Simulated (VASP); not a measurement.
Here is a VASP 6.6.1 calculation.

INCAR

```
PREC = Accurate
ENCUT = 520
EDIFF = 1E-6
ISMEAR = 0
SIGMA = 0.1
LREAL = F
LASPH = T
NELM = 80
ALGO = Fast
ISIF = 2
LWAVE = F
LCHARG = F
GGA = PE
IVDW = 12
NBANDS = 20
```

Contents of KPOINTS:

```
Automatic mesh
0
Gamma
  15 15 8
```

File POSCAR:

```
In
1.0
    3.3512372633      0.0000000000      0.0000000000
   -1.6756186317      2.9022566042      0.0000000000
    0.0000000000      0.0000000000      5.3863902106
In
2
Direct
    0.3333333323      0.6666666677      0.2500000000
    0.6666666677      0.3333333323      0.7500000000
```

Potentials or basis: VASP PAW PBE potentials, release 64 (In_d).

Launch:

```bash
$ cat potpaw_PBE.64/In_d/POTCAR > POTCAR
$ mpirun -np 1 vasp_std > vasp.out
```

(1) Estimate the dispersion energy per atom.

(2) Predict the pressure.

(3) Estimate the band gap on the k mesh.

Answers

(1) -0.338 eV.

(2) 0.1 GPa.

(3) zero (bands 13 and 14 overlap by 6.39 eV).

Caveat: the cell differs from its parent crystal (uniaxial strain along c: -1.5 %, then relaxed in part); spin-orbit coupling is left out, which moves the levels of the heavy elements.

Time and hardware: the PBE+D3(BJ) single point behind this (2 atoms in its input) took 97 s of wall time on one MPI rank of AMD EPYC 9R45 (Zen 5). The host was shared with other jobs, which can slow a run.
